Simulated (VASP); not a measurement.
AlB2N3: single point with PBE

Crystal: AlB2N3.

```
CELL_PARAMETERS angstrom
3.81597 0.00000 0.00000
-1.90799 3.30473 0.00000
0.00000 0.00000 4.82144
ATOMIC_POSITIONS crystal
Al 0.00000 0.00000 0.00000
B 0.00000 0.00000 0.50000
B 0.66667 0.33333 0.50000
N 0.33333 0.66667 0.00000
N 0.66667 0.33333 0.00000
N 0.33333 0.66667 0.50000
```

The cell was generated, and may not be a known phase.

| Property | Result |
| --- | --- |
| Program | VASP 6.6.1 |
| Task | single point |
| Functional | PBE |
| Potentials or basis | VASP PAW PBE potentials, release 64 (Al, B, N) |
| Cutoff | 600 eV |
| k mesh | 6 × 6 × 4 |
| Occupations | gaussian, width 0.1 eV |
| Spin | collinear spin, ferromagnetic start |
| Starting moments | [0.0, 0.0, 0.0, 1.0, 1.0, 1.0] μB |
| Dipole correction | no |
| Further INCAR settings | ALGO = Normal; EDIFF = 1e-06; NBANDS = 25 |

| Item | Value |
| --- | --- |
| Pressure | -25.8 GPa |
| Net moment | 0.37 μB per cell |
| Site moments | Al +0.01; B +0.09, -0.00; N +0.08, +0.05, -0.01 μB |
| Valence electrons inside the program's atomic spheres | Al 0.66; B 1.50, 1.33; N 3.41, 3.45, 3.32 |

Stress tensor (GPa, compression positive):
```
-26.26   0.00   0.00
  0.00 -26.26   0.00
  0.00   0.00 -24.92
```

Levels at points of the mesh, in eV from the Fermi level:
Spin up:
```csv
k point,band 9,band 10,band 11,band 12,band 13,band 14,band 15,band 16
"(0.00, 0.00, 0.00)",-3.22,-1.88,-1.88,-1.36,-0.10,-0.10,0.18,0.64
"(0.50, 0.00, 0.00)",-3.55,-3.11,-0.61,0.28,1.14,1.43,1.54,3.42
"(0.00, 0.00, 0.50)",-3.53,-2.39,-1.39,-1.39,-1.04,-1.04,-0.52,0.10
"(0.50, 0.00, 0.50)",-1.71,-1.57,-0.84,-0.09,0.30,1.20,2.08,2.50
```
Spin down:
```csv
k point,band 9,band 10,band 11,band 12,band 13,band 14,band 15,band 16
"(0.00, 0.00, 0.00)",-3.18,-1.82,-1.82,-1.29,-0.04,-0.04,0.32,0.95
"(0.50, 0.00, 0.00)",-3.42,-3.01,-0.30,0.38,1.24,1.54,1.61,3.45
"(0.00, 0.00, 0.50)",-3.50,-2.23,-1.32,-1.32,-0.99,-0.99,-0.32,0.21
"(0.50, 0.00, 0.50)",-1.74,-1.38,-0.72,0.18,0.41,1.31,2.15,2.56
```

Run time: 73 s on 1 thread of Intel Xeon 8481C (shared host), peak memory 0.24 GiB.

Caveat: the cell stands under tension; a moment this small can come from the mesh or the smearing.
